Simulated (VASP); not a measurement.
# BaS (Fm-3m) in VASP: a series of runs

BaS is run at these levels: PBE; tasks: single point.

Program: VASP 6.6.1. These are calculated values, not measurements. Logs are shortened: lines on timing, memory, paths and dates and some standing lists are left out, and cuts for length are marked.

## (1) The cell of the first run

Symmetry: Fm-3m, No. 225, cubic system. The conventional cell has a = 6.429 Å, b = 6.429 Å, c = 6.429 Å, α = 90.00°, β = 90.00°, γ = 90.00°. Within 4.2 Å of Ba (site symmetry m-3m) lie 6 S at 3.21 Å. S (site symmetry m-3m) has 6 Ba at 3.21 Å within 4.2 Å.

## (2) Single point, PBE

Input file INCAR:

```
SYSTEM = BaS
PREC = Accurate
ENCUT = 500
EDIFF = 1E-6
ISMEAR = 0
SIGMA = 0.1
LREAL = .False.
LASPH = .True.
NELM = 120
ALGO = Normal
ISIF = 2
LWAVE = .False.
LCHARG = .False.
GGA = PE
NBANDS = 24
GGA_COMPAT = .False.
```

Input file KPOINTS:

```
regular mesh
0
Gamma
  4 4 4
  0 0 0
```

Input file POSCAR:

```
BaS
1.0
    4.5462680728      0.0000000000      0.0000000000
    0.0000000000      4.5462680728      0.0000000000
    0.0000000000      0.0000000000      6.4293939977
Ba S
2 2
Direct
    0.0000000000      0.0000000000      0.0000000000
    0.5000000000      0.5000000000      0.5000000000
    0.5000000000      0.5000000000      0.0000000000
    0.0000000000      0.0000000000      0.5000000000
```

Potentials or basis: VASP PAW PBE potentials, release 64 (Ba_sv, S).

The run is started by

```bash
$ cat potpaw_PBE.64/Ba_sv/POTCAR potpaw_PBE.64/S/POTCAR > POTCAR
$ mpirun -np 1 vasp_std > vasp.out
```

OUTCAR:

```text
SYSTEM = BaS
   PREC = Accurate
   ENCUT = 500
   EDIFF = 1E-6
   ISMEAR = 0
   LREAL = .False.
   LASPH = .True.
   NELM = 120
   ISIF = 2
   GGA = PE

 ion  position               nearest neighbor table
   1  0.000  0.000  0.000-   3 3.21   3 3.21   3 3.21   3 3.21   4 3.21   4 3.21   2 4.55   2 4.55
                             2 4.55   2 4.55   2 4.55   2 4.55   2 4.55   2 4.55
   2  0.500  0.500  0.500-   4 3.21   4 3.21   4 3.21   4 3.21   3 3.21   3 3.21   1 4.55   1 4.55
                             1 4.55   1 4.55   1 4.55   1 4.55   1 4.55   1 4.55
   3  0.500  0.500  0.000-   1 3.21   1 3.21   1 3.21   1 3.21   2 3.21   2 3.21
   4  0.000  0.000  0.500-   2 3.21   2 3.21   2 3.21   2 3.21   1 3.21   1 3.21

  LATTYP: Found a simple tetragonal cell.
 ALAT       =     4.5462680728
 C/A-ratio  =     1.4142135692

  Lattice vectors:

 A1 = (   4.5462680728,   0.0000000000,   0.0000000000)
 A2 = (   0.0000000000,   4.5462680728,   0.0000000000)
 A3 = (   0.0000000000,   0.0000000000,   6.4293939977)

Analysis of symmetry for initial positions (statically):
=====================================================================
 Subroutine PRICEL returns following result:

  LATTYP: Found a face centered cubic cell.
 ALAT       =     6.4293939822

  Lattice vectors:

 A1 = (  -2.2731340364,  -2.2731340364,  -3.2146969989)
 A2 = (   2.2731340364,  -2.2731340364,  -3.2146969989)
 A3 = (   0.0000000000,  -4.5462680728,  -0.0000000000)

   2 primitive cells build up your supercell.

 Routine SETGRP: Setting up the symmetry group for a
 simple tetragonal supercell.

 Subroutine GETGRP returns: Found 16 space group operations
 (whereof 16 operations were pure point group operations)
 out of a pool of 16 trial point group operations.

The static configuration has the point symmetry D_4h.

Analysis of symmetry for dynamics (positions and initial velocities):
=====================================================================
 Subroutine PRICEL returns following result:

  LATTYP: Found a face centered cubic cell.
 ALAT       =     6.4293939822

  Lattice vectors:

 A1 = (  -2.2731340364,  -2.2731340364,  -3.2146969989)
 A2 = (   2.2731340364,  -2.2731340364,  -3.2146969989)
 A3 = (   0.0000000000,  -4.5462680728,  -0.0000000000)

   2 primitive cells build up your supercell.

 Routine SETGRP: Setting up the symmetry group for a
 simple tetragonal supercell.

 Subroutine GETGRP returns: Found 16 space group operations
 (whereof 16 operations were pure point group operations)
 out of a pool of 16 trial point group operations.

The dynamic configuration has the point symmetry D_4h.

 Subroutine INISYM returns: Found 16 space group operations
 (whereof 16 operations are pure point group operations),
 and found     2 'primitive' translations

----------------------------------------------------------------------------------------

                                     Primitive cell

  volume of cell :      66.4431

  direct lattice vectors                    reciprocal lattice vectors
    -2.273134036 -2.273134036 -3.214696999    -0.219960632  0.000000000 -0.155535654
     2.273134036 -2.273134036 -3.214696999     0.219960632  0.000000000 -0.155535654
     0.000000000 -4.546268073 -0.000000000     0.000000000 -0.219960632  0.155535654

  length of vectors
     4.546268084  4.546268084  4.546268073     0.269395656  0.269395656  0.269395656

  position of ions in fractional coordinates (direct lattice)
     0.000000000  0.000000000  0.000000000
     0.500000000  0.500000000  0.500000000

  ion indices of the primitive-cell ions
   primitive index   ion index
                 1           1
                 2           4

----------------------------------------------------------------------------------------

 KPOINTS: regular mesh

Automatic generation of k-mesh.
 Grid dimensions read from file:
 generate k-points for:    4    4    4

 Generating k-lattice:

  Cartesian coordinates                     Fractional coordinates (reciprocal lattice)
     0.054990158  0.000000000  0.000000000     0.250000000  0.000000000  0.000000000
     0.000000000  0.054990158  0.000000000     0.000000000  0.250000000  0.000000000
     0.000000000  0.000000000  0.038883913     0.000000000  0.000000000  0.250000000

  Length of vectors
     0.054990158  0.054990158  0.038883913

  Shift w.r.t. Gamma in fractional coordinates (k-lattice)
     0.000000000  0.000000000  0.000000000

 Subroutine IBZKPT returns following result:
 ===========================================

 Found     18 irreducible k-points:

 Following reciprocal coordinates:
            Coordinates               Weight
  0.000000  0.000000  0.000000      1.000000
  0.250000  0.000000  0.000000      4.000000
  0.500000  0.000000  0.000000      2.000000
  0.250000  0.250000  0.000000      4.000000
  0.500000  0.250000  0.000000      4.000000
  0.500000  0.500000  0.000000      1.000000
[... 10 lines left out ...]
  0.500000  0.250000  0.500000      4.000000
  0.500000  0.500000  0.500000      1.000000
   k-points           NKPTS =     18   k-points in BZ     NKDIM =     18   number of bands    NBANDS=     24
   number of dos      NEDOS =    301   number of ions     NIONS =      4
   total plane-waves  NPLWV =  62208
   dimension x,y,z NGX =    36 NGY =   36 NGZ =   48
   dimension x,y,z NGXF=    72 NGYF=   72 NGZF=   96
   ions per type =               2   2
   NGX,Y,Z   is equivalent  to a cutoff of  13.16, 13.16, 12.41 a.u.
   NGXF,Y,Z  is equivalent  to a cutoff of  26.33, 26.33, 24.82 a.u.
 SYSTEM =  BaS
   PREC   = accura    normal or accurate (medium, high low for compatibility)
   ISTART =      0    job   : 0-new  1-cont  2-samecut
   ICHARG =      2    charge: 1-file 2-atom 10-const
   ISPIN  =      1    spin polarized calculation?
   LNONCOLLINEAR =      F non collinear calculations
   LSORBIT =      F    spin-orbit coupling
   LASPH  =      T    aspherical Exc in radial PAW
   ENCUT  =  500.0 eV  36.75 Ry    6.06 a.u.   8.29  8.29 11.72*2*pi/ulx,y,z
   NELM   =    120;   NELMIN=  2; NELMDL= -5     # of ELM steps
   EDIFF  = 0.1E-05   stopping-criterion for ELM
   LREAL  =      F    real-space projection
   EDIFFG = 0.1E-04   stopping-criterion for IOM
   NSW    =      0    number of steps for IOM
   IBRION =     -1    ionic relax: 0-MD 1-quasi-New 2-CG
   NFREE  =      0    steps in history (QN), initial steepest desc. (CG)
   ISIF   =      2    stress and relaxation
   ISYM   =      2    0-nonsym 1-usesym 2-fastsym
   POTIM  = 0.5000    time-step for ionic-motion
   TEBEG  =    0.0;   TEEND  =   0.0 temperature during run
   PSTRESS=    0.0 pullay stress
   NELECT =      32.0000    total number of electrons
   NUPDOWN=      -1.0000    fix difference up-down
   EMIN   =  10.00;   EMAX   =-10.00  energy-range for DOS
   EFERMI =   0.00;   METHOD = LEGACY
   ISMEAR =     0;   SIGMA  =   0.10  broadening in eV -4-tet -1-fermi 0-gaus
   EFERMI_NEDOS =   21; number of points for ismear=-14 and -15
   IALGO  =     38    algorithm
   IMIX   =      4    mixing-type and parameters
     AMIX     =   0.40;   BMIX     =  1.00
     AMIX_MAG =   1.60;   BMIX_MAG =  1.00
  volume/ion in A,a.u.               =      33.22       224.19
  Fermi-wavevector in a.u.,A,eV,Ry     =   1.018509  1.924703 14.114142  1.037360
  Thomas-Fermi vector in A             =   2.151970
   LORBIT       =      0    0 simple, 1 ext, 2 COOP (PROOUT), +10 PAW based schemes
   GGA     = PE    functional components
   LHFCALC =     F    Hartree Fock is set to
   AEXX    =    0.0000 exact exchange contribution
   IVDW    =     0    specifies the selected vdW correction
   LEPSILON=     F    determine dielectric tensor
   LRPA    =     F    only Hartree local field effects (RPA)
 non-spin polarized calculation
 Gauss-broadening in eV      SIGMA  =   0.10
  energy-cutoff  :      500.00
  volume of cell :      132.89
 maximum number of plane-waves:      3416
 NGX is ok and might be reduce to    36

 number of electron      31.9999993 magnetization

 Free energy of the ion-electron system (eV)
  ---------------------------------------------------
  ext. energy  EPLUGINS =         0.00000000
  ---------------------------------------------------
  free energy    TOTEN  =       -20.38070575 eV

  energy without entropy =      -20.38070575  energy(sigma->0) =      -20.38070575

 E-fermi :   1.8243     XC(G=0):  -8.5442

 val. band max:        1.3557158999   @ k =   0.0000   0.0000   0.0000
 cond. band min:       3.4923784126   @ k =   0.5000   0.5000   0.0000
 fundamental gap:      2.1366625128
 Fermi energy:         1.8242864398

 k-point     1 :       0.0000    0.0000    0.0000
  band No.  band energies     occupation
      1     -24.7852      2.00000
      2     -24.7328      2.00000
      3     -10.2919      2.00000
      4     -10.0201      2.00000
      5     -10.0201      2.00000
      6      -9.8425      2.00000
[... 16 lines left out ...]
     23       6.1242      0.00000
     24       7.2603      0.00000

 k-point     2 :       0.2500    0.0000    0.0000
  band No.  band energies     occupation
      1     -24.7706      2.00000
      2     -24.7335      2.00000
      3     -10.4084      2.00000
      4     -10.3339      2.00000
      5     -10.2165      2.00000
      6      -9.9694      2.00000
[... 16 lines left out ...]
     23       7.2537      0.00000
     24       7.5600      0.00000

 k-point     3 :       0.5000    0.0000    0.0000
  band No.  band energies     occupation
      1     -24.7451      2.00000
      2     -24.7451      2.00000
      3     -10.6544      2.00000
      4     -10.6544      2.00000
      5     -10.0465      2.00000
      6     -10.0465      2.00000
[... 16 lines left out ...]
     23       7.3363      0.00000
     24       7.3363      0.00000
[... 352 lines left out ...]
 k-point    17 :       0.5000    0.2500    0.5000
  band No.  band energies     occupation
      1     -24.7386      2.00000
      2     -24.7386      2.00000
      3     -10.6951      2.00000
      4     -10.6951      2.00000
      5     -10.0227      2.00000
      6     -10.0227      2.00000
[... 16 lines left out ...]
     23       8.1318      0.00000
     24       8.1318      0.00000

 k-point    18 :       0.5000    0.5000    0.5000
  band No.  band energies     occupation
      1     -24.7324      2.00000
      2     -24.7324      2.00000
      3     -10.3238      2.00000
      4     -10.3238      2.00000
      5     -10.1587      2.00000
      6     -10.1587      2.00000
[... 16 lines left out ...]
     23       8.1500      0.00000
     24       8.1500      0.00000

------------------------ aborting loop because EDIFF is reached ----------------------------------------

  FORCE on cell =-STRESS in cart. coord.  units (eV):
  Direction    XX          YY          ZZ          XY          YZ          ZX
  --------------------------------------------------------------------------------------
  -------------------------------------------------------------------------------------
  Total        0.4559502      0.4559502      0.4393727      0.0000000      0.0000000     -0.0000000
  in kB        5.4972802      5.4972802      5.2974093      0.0000000      0.0000000     -0.0000000
  external PRESSURE =       5.4306566 kB  Pullay stress =       0.0000000 kB

 VOLUME and BASIS-vectors are now :
 -----------------------------------------------------------------------------
  energy-cutoff  :      500.00
  volume of cell :      132.89
      direct lattice vectors                 reciprocal lattice vectors
     4.546268073  0.000000000  0.000000000     0.219960632  0.000000000  0.000000000
     0.000000000  4.546268073  0.000000000     0.000000000  0.219960632  0.000000000
     0.000000000  0.000000000  6.429393998     0.000000000  0.000000000  0.155535654

 POSITION                                       TOTAL-FORCE (eV/Angst)
 -----------------------------------------------------------------------------------
      0.00000      0.00000      0.00000         0.000000      0.000000      0.000000
      2.27313      2.27313      3.21470        -0.000000     -0.000000     -0.000000
      2.27313      2.27313      0.00000        -0.000000     -0.000000     -0.000000
      0.00000      0.00000      3.21470         0.000000      0.000000      0.000000
 -----------------------------------------------------------------------------------
    total drift:                                0.000000      0.000000      0.000000

  FREE ENERGIE OF THE ION-ELECTRON SYSTEM (eV)
  ---------------------------------------------------
  free  energy   TOTEN  =       -20.3807057521 eV

  energy  without entropy=      -20.3807057521  energy(sigma->0) =      -20.38070575
```

It took 31 s on 1 thread of Intel Xeon Platinum 8488C (Sapphire Rapids), shared host; peak memory 0.25 GiB.

What came out:

* Free energy: -20.3807 eV
* Pressure: 0.5 GPa
* Band gap on the k mesh: 2.14 eV

Caveat: spin-orbit coupling is left out, which moves the levels of the heavy elements. A k mesh can miss the band edges.

## (3) Single point, PBE

Input file INCAR:

```
SYSTEM = BaS
PREC = Accurate
ENCUT = 500
EDIFF = 1E-6
ISMEAR = 0
SIGMA = 0.02
LREAL = .FALSE.
LASPH = .TRUE.
NELM = 120
ALGO = Normal
ISIF = 2
LWAVE = .FALSE.
LCHARG = .FALSE.
GGA = PE
NBANDS = 24
GGA_COMPAT = .FALSE.
```

Input file KPOINTS:

```
Automatic mesh
0
G
  6 6 4
  0 0 0
```

POSCAR is that of step 2.

Potentials or basis: VASP PAW PBE potentials, release 64 (Ba_sv, S).

The run is started by

```bash
$ cat potpaw_PBE.64/Ba_sv/POTCAR potpaw_PBE.64/S/POTCAR > POTCAR
$ mpirun -np 1 vasp_std > vasp.out
```

Run time: 47 s. Hardware: 1 thread of Intel Xeon Platinum 8488C (Sapphire Rapids), shared host; peak memory 0.27 GiB.

The run converged. Its results:

| Quantity | Value |
| --- | --- |
| Free energy | -20.3844 eV |
| Pressure | 0.5 GPa |
| Band gap on the k mesh | 2.14 eV |

Levels at points of the mesh, in eV from the valence-band top:
```
           k point  band 13  band 14  band 15  band 16  band 17  band 18  band 19  band 20
(0.00, 0.00, 0.00)    -0.15     0.00     0.00     0.00     2.14     3.50     3.86     3.86
(0.50, 0.00, 0.00)    -0.97    -0.97    -0.46    -0.46     4.49     4.49     5.26     5.26
(0.50, 0.50, 0.00)    -0.15    -0.15    -0.15    -0.15     2.14     2.14     5.88     5.88
(0.00, 0.00, 0.50)    -0.17    -0.17    -0.17    -0.17     2.82     2.82     4.62     4.62
(0.50, 0.00, 0.50)    -1.05    -1.05    -1.05    -1.05     5.47     5.47     5.63     5.63
(0.50, 0.50, 0.50)    -0.50    -0.50    -0.50    -0.50     4.27     4.27     4.27     4.27
```

Caveat: spin-orbit coupling is left out, which moves the levels of the heavy elements. A k mesh can miss the band edges.
